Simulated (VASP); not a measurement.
# WS2 (v_n3.pb) in VASP: single point with PBEsol+D3(BJ)

Aim: the single point of WS2 (v_n3.pb) with PBEsol+D3(BJ).

Everything below comes from runs of VASP 6.6.1. Logs are shortened: lines on timing, memory, paths and dates and some standing lists are left out, and cuts for length are marked.

**1. The cell of the first run**

The cell holds a slab with vacuum, 3 atoms: a = 3.124 Å, b = 3.124 Å, c = 25.048 Å, α = 90.00°, β = 90.00°, γ = 120.00°.

**2. Single point, PBEsol+D3(BJ)**

File INCAR:

```
ALGO = Normal
DIPOL = 0.5 0.5 0.649
EDIFF = 1E-6
ENCUT = 400
GGA = PS
GGA_COMPAT = F
IDIPOL = 3
ISIF = 2
ISMEAR = 0
IVDW = 12
LASPH = T
LCHARG = F
LDIPOL = T
LREAL = F
LWAVE = F
NBANDS = 20
NELM = 120
NELMDL = -8
PREC = Accurate
SIGMA = 0.04
```

File KPOINTS:

```
k-points
0
Gamma
  12 12 1
```

File POSCAR:

```
WS2
1.0
    3.1238468293      0.0000000000      0.0000000000
   -1.5619234146      2.7053307117      0.0000000000
    0.0000000000      0.0000000000     25.0476861761
S W
2 1
Direct
    0.3333333333      0.6666666667      0.5859158814
    0.3333333333      0.6666666667      0.7126242066
    1.0000000000      0.0000000000      0.6499455898
```

Potentials or basis: VASP PAW PBE potentials, release 64 (S, W_sv).

On the command line:

```
> cat potpaw_PBE.64/S/POTCAR potpaw_PBE.64/W_sv/POTCAR > POTCAR
> mpirun -np 1 vasp_std > vasp.out
```

OUTCAR:

```text
EDIFF = 1E-6
   ENCUT = 400
   GGA = PS
   ISIF = 2
   ISMEAR = 0
   IVDW = 12
   LASPH = T
   LREAL = F
   NELM = 120
   NELMDL = -8
   PREC = Accurate
 IVDW          = 12

 ion  position               nearest neighbor table
   1  0.333  0.667  0.586-   3 2.41   3 2.41   3 2.41
   2  0.333  0.667  0.713-   3 2.39   3 2.39   3 2.39
   3  0.000  0.000  0.650-   2 2.39   2 2.39   2 2.39   1 2.41   1 2.41   1 2.41

  LATTYP: Found a hexagonal cell.
 ALAT       =     3.1238468293
 C/A-ratio  =     8.0182184162

  Lattice vectors:

 A1 = (   3.1238468293,   0.0000000000,   0.0000000000)
 A2 = (  -1.5619234146,   2.7053307117,   0.0000000000)
 A3 = (   0.0000000000,   0.0000000000,  25.0476861761)

Analysis of symmetry for initial positions (statically):
=====================================================================
 Subroutine PRICEL returns:
 Original cell was already a primitive cell.

 Routine SETGRP: Setting up the symmetry group for a
 hexagonal supercell.

 Subroutine GETGRP returns: Found  6 space group operations
 (whereof  6 operations were pure point group operations)
 out of a pool of 24 trial point group operations.

The static configuration has the point symmetry C_3v.

Analysis of symmetry for dynamics (positions and initial velocities):
=====================================================================
 Subroutine PRICEL returns:
 Original cell was already a primitive cell.

 Routine SETGRP: Setting up the symmetry group for a
 hexagonal supercell.

 Subroutine GETGRP returns: Found  6 space group operations
 (whereof  6 operations were pure point group operations)
 out of a pool of 24 trial point group operations.

The dynamic configuration has the point symmetry C_3v.

 Subroutine INISYM returns: Found  6 space group operations
 (whereof  6 operations are pure point group operations),
 and found     1 'primitive' translations

----------------------------------------------------------------------------------------

                                     Primitive cell

  volume of cell :     211.6790

  direct lattice vectors                    reciprocal lattice vectors
     3.123846829  0.000000000  0.000000000     0.320118128  0.184820288  0.000000000
    -1.561923415  2.705330712  0.000000000     0.000000000  0.369640575  0.000000000
     0.000000000  0.000000000 25.047686176     0.000000000  0.000000000  0.039923847

[... 82 lines left out ...]
   NSW    =      0    number of steps for IOM
   IBRION =     -1    ionic relax: 0-MD 1-quasi-New 2-CG
   NFREE  =      0    steps in history (QN), initial steepest desc. (CG)
   ISIF   =      2    stress and relaxation
   ISYM   =      2    0-nonsym 1-usesym 2-fastsym
   POTIM  = 0.5000    time-step for ionic-motion
   TEBEG  =    0.0;   TEEND  =   0.0 temperature during run
   PSTRESS=    0.0 pullay stress
   NELECT =      26.0000    total number of electrons
   NUPDOWN=      -1.0000    fix difference up-down
   EMIN   =  10.00;   EMAX   =-10.00  energy-range for DOS
   EFERMI =   0.00;   METHOD = LEGACY
   ISMEAR =     0;   SIGMA  =   0.04  broadening in eV -4-tet -1-fermi 0-gaus
   EFERMI_NEDOS =   21; number of points for ismear=-14 and -15
   IALGO  =     38    algorithm
   IMIX   =      4    mixing-type and parameters
     AMIX     =   0.40;   BMIX     =  1.00
     AMIX_MAG =   1.60;   BMIX_MAG =  1.00
  volume/ion in A,a.u.               =      70.56       476.16
  Fermi-wavevector in a.u.,A,eV,Ry     =   0.813779  1.537820  9.010281  0.662237
  Thomas-Fermi vector in A             =   1.923567
   LORBIT       =      0    0 simple, 1 ext, 2 COOP (PROOUT), +10 PAW based schemes
   GGA     = PS    functional components
   LHFCALC =     F    Hartree Fock is set to
   AEXX    =    0.0000 exact exchange contribution
   IVDW    =    12    specifies the selected vdW correction
   LEPSILON=     F    determine dielectric tensor
   LRPA    =     F    only Hartree local field effects (RPA)
 non-spin polarized calculation
 Gauss-broadening in eV      SIGMA  =   0.04
  energy-cutoff  :      400.00
  volume of cell :      211.68
 maximum number of plane-waves:      3875
   NGX = 11   NGY = 11   NGZ = 81

 dipolmoment           0.000000      0.000000     -0.000957 electrons x Angstroem

 number of electron      26.0000007 magnetization

 dipolmoment           0.000000      0.000000      0.000848 electrons x Angstroem

 Free energy of the ion-electron system (eV)
  ---------------------------------------------------
  ext. energy  EPLUGINS =         0.00000000
  ---------------------------------------------------
  free energy    TOTEN  =       -25.23512956 eV

  energy without entropy =      -25.23512956  energy(sigma->0) =      -25.23512956

 E-fermi :  -2.3725     XC(G=0):  -3.1586

 val. band max:       -2.5376032669   @ k =   0.3333   0.3333   0.0000
 cond. band min:      -0.6086504874   @ k =   0.1667   0.1667   0.0000
 fundamental gap:      1.9289527795
 Fermi energy:        -2.3725016651

 k-point     1 :       0.0000    0.0000    0.0000
  band No.  band energies     occupation
      1     -76.4416      2.00000
      2     -40.7310      2.00000
      3     -40.5066      2.00000
      4     -40.5066      2.00000
      5     -17.4614      2.00000
      6     -15.8240      2.00000
[... 426 lines left out ...]
     19       4.7236      0.00000
     20       6.8211      0.00000

------------------------ aborting loop because EDIFF is reached ----------------------------------------

 vacuum level on the upper side and lower side of the slab       (xc-potential included)        -0.002        -0.020

 Edisp (eV)   -0.75522

 E8    (eV) :    -0.5090

  FORCE on cell =-STRESS in cart. coord.  units (eV):
  Direction    XX          YY          ZZ          XY          YZ          ZX
  --------------------------------------------------------------------------------------
  -------------------------------------------------------------------------------------
  Total      -0.29430    -0.29430    -0.88291    -0.00000     0.00000     0.00000
  in kB      -2.22752    -2.22752    -6.68263    -0.00000     0.00000     0.00000
  external pressure =       -3.71 kB  Pullay stress =        0.00 kB

 VOLUME and BASIS-vectors are now :
 -----------------------------------------------------------------------------
  energy-cutoff  :      400.00
  volume of cell :      211.68
      direct lattice vectors                 reciprocal lattice vectors
     3.123846829  0.000000000  0.000000000     0.320118128  0.184820288  0.000000000
    -1.561923415  2.705330712  0.000000000     0.000000000  0.369640575  0.000000000
     0.000000000  0.000000000 25.047686176     0.000000000  0.000000000  0.039923847

 POSITION                                       TOTAL-FORCE (eV/Angst)
 -----------------------------------------------------------------------------------
     -0.00000      1.80355     14.67584        -0.000000      0.000000      0.546822
     -0.00000      1.80355     17.84959         0.000000     -0.000000      0.014052
      0.00000      0.00000     16.27963         0.000000     -0.000000     -0.560874
 -----------------------------------------------------------------------------------
    total drift:                               -0.000000      0.000000      0.000521

  FREE ENERGIE OF THE ION-ELECTRON SYSTEM (eV)
  ---------------------------------------------------
  free  energy   TOTEN  =       -25.9903467195 eV

  energy  without entropy=      -25.9903467194  energy(sigma->0) =      -25.99034672

 vacuum level on the upper side and lower side of the slab         3.116         3.098
```

It took 2.5 min on 1 thread of AMD EPYC 7R13, shared host; peak memory 0.23 GiB.

Results:

- Free energy: -25.9903 eV
- Largest force: 0.561 eV/Å
- Band gap on the k mesh: 1.93 eV, indirect (least direct gap 2.08 eV)
- Dispersion energy per atom: -0.252 eV

Forces on the atoms (eV/Å):
```
S    0.000  0.000  0.547
S    0.000  0.000  0.014
W    0.000  0.000 -0.561
```

Caveat: the PAW data sets were made with another functional, which shifts forces and pressure a little; spin-orbit coupling is left out, which moves the levels of the heavy elements.
